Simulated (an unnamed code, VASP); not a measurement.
# Ge: VASP beside the unnamed code

```
Ge
1.0
     0.00000    2.82877    2.89949
     2.82877    0.00000    2.89949
     2.82877    2.82877    0.00000
Ge
2
Direct
  0.50000 0.50000 0.50000
  0.75000 0.75000 0.75000
```

Change from the starting cell: strain +0.000 along x and y, +0.025 along z, atoms carried along.

Alike in both runs: task single point; functional PBEsol; k mesh 14 × 14 × 14; occupations gaussian, width 0.15 eV; no spin polarisation.

|  | VASP | unnamed code |
| --- | --- | --- |
| version | VASP 6.6.1 | unnamed code |
| potentials or method | VASP PAW PBE potentials, release 64 (Ge_d) | scalar-relativistic, plane waves, PAW |
| plane-wave cutoff (eV) | 520 | 420 |
| valence electrons in the cell | 28 | 28 |

|  | VASP | unnamed code | unnamed code less VASP |
| --- | --- | --- | --- |
| gap on the k mesh at the Fermi level (eV) | none | none | - |
| pressure (GPa) | -1.4 | -1.0 | +0.41 |
| traceless stress, the component that is largest in VASP (GPa) | -1.18 | -1.18 | 0.000 |

VASP's potentials were made for PBE, not for PBEsol. A gap of «none» marks a metal or a gap that the smearing closes. With one functional, cell and mesh, what is left measures potentials, basis and numerics.

Cost of the runs:

|  | VASP | unnamed code |
| --- | --- | --- |
| wall time | not given | 22 s |
| run on | 1 core | 1 thread |
| processor | Intel Xeon 6975P-C (Granite Rapids) | Intel Xeon at 2.7 GHz |
| launch command | `mpirun -np 1 vasp_std > vasp.out` | `dft run input.yaml --threads 1 --pin off --max-ram 2560MiB --backend cpu --events-out ev --progress --plain --runs-dir out` |

Each time is that of a single run on a shared host, so it is rough. A run may also have computed things that aren't shown. The unnamed code was a development build. These times show the scale of the cost.
